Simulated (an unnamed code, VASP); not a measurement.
**H: VASP beside the unnamed code**

```
H
1.0
    -1.75396    1.75396    2.19381
     1.75396   -1.75396    2.19381
     1.75396    1.75396   -2.19381
H
2
Cartesian
  0.0000 0.0000 4.0080
  0.0000 0.0000 0.3796
```

Change from the starting cell: z stretched by +0.5 %, x and y held.

Alike in both runs: functional PBEsol; k mesh 10 × 10 × 10; no spin polarisation.

The unnamed code relaxed the structure, and its values are those at the end. VASP's run is a single point on that final structure, the one shown.

```csv
,VASP,unnamed code
version,VASP 6.6.1,unnamed code
potentials or method,"VASP PAW PBE potentials, release 64 (H), cutoff 500 eV","all-electron LAPW, scalar-relativistic"
occupations,"gaussian, width 0.01 eV",fixed
```

The unnamed code gave:

* gap on the k mesh at the Fermi level (eV): 8.88
* pressure (GPa): 0.0
* rms of the force components (eV/Å): 0.000

Problem. Which values does VASP return?

Solution. gap on the k mesh at the Fermi level (eV): 8.87; pressure (GPa): -0.2; rms of the force components (eV/Å): 0.004.

VASP's potentials were made for PBE, not for PBEsol. The unnamed code ran all-electron here, and VASP with PAW potentials.

Run times:

|  | VASP | unnamed code |
| --- | --- | --- |
| wall time | not given | 28 s |
| run on | 1 core | 1 thread |
| processor | Intel Xeon Platinum 8375C (Ice Lake) | Arm Neoverse V1 |
| launch command | `mpirun -np 1 vasp_std > vasp.out` | `dft run input.yaml --threads 1 --pin off --max-ram 3072MiB --backend cpu --events-out ev --progress --plain --runs-dir out` |

Each time is that of a single run on a host shared with other jobs, which can slow it. The unnamed code's time covers its whole relaxation, of 3 steps. The unnamed code was a development build.
